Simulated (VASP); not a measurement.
Input of a VASP 6.6.1 run:

The input INCAR:

```
ALGO     = Normal         # electronic algorithm
EDIFF    = 1E-6           # SCF threshold, eV
ENCUT    = 520            # plane-wave cutoff, eV
GGA      = PE             # functional
ISIF     = 2              # what is computed and relaxed
ISMEAR   = 0              # smearing method
ISPIN    = 2              # spin polarisation
LASPH    = True           # aspherical terms in the spheres
LCHARG   = False          # write CHGCAR
LMAXMIX  = 4              # l up to which the mixer works
LORBIT   = 11             # projections on sites
LREAL    = False          # projectors in reciprocal space
LWAVE    = False          # write WAVECAR
MAGMOM   = 2 2 2 2 2 2 2 2 0 0 # initial moments
NBANDS   = 65             # bands
NELM     = 150            # most SCF steps
PREC     = Accurate       # precision mode
SIGMA    = 0.1            # smearing width, eV
```

KPOINTS

```
k-points
0
Gamma
  6 6 1
```

POSCAR

```
Ni4Pt
1.0
    2.5429617800      0.0000000000      0.0000000000
   -1.2714808900      2.2022695000      0.0000000000
    0.0000000000      0.0000000000     20.1035927300
Ni Pt
8 2
Direct
    0.3333333300      0.6666666700      0.9500000000
    0.3333333300      0.6666666700      0.1500000000
    0.3333333300      0.6666666700      0.3500000000
    0.3333333300      0.6666666700      0.5500000000
    0.6666666700      0.3333333300      0.0500000000
    0.6666666700      0.3333333300      0.4500000000
    0.6666666700      0.3333333300      0.6500000000
    0.6666666700      0.3333333300      0.8500000000
    0.3333333300      0.6666666700      0.7500000000
    0.6666666700      0.3333333300      0.2500000000
```

Potentials or basis: VASP PAW PBE potentials, release 64 (Ni, Pt).

Launch:

```console
$ cat potpaw_PBE.64/Ni/POTCAR potpaw_PBE.64/Pt/POTCAR > POTCAR
$ mpirun -np 1 vasp_std > vasp.out
```

(1) Estimate the pressure.

(2) Predict the largest force.

(3) Predict the site moments.

(4) Predict the net moment.

Answers

(1) 23.2 GPa.

(2) 1.984 eV/Å.

(3) Ni +0.66, +0.70 (each value once); Pt +0.25 μB.

(4) 5.87 μB per cell.

Caveat: the k points lie up to 0.48 Å⁻¹ apart; forces of over 1 eV/Å act on the atoms, so gaps and moduli don't describe the material at rest.

Time and hardware: the PBE single point behind this (10 atoms in its input) took 5.3 min of wall time on one MPI rank of Intel Xeon Platinum 8375C (Ice Lake). The host was shared, so the time is rough.
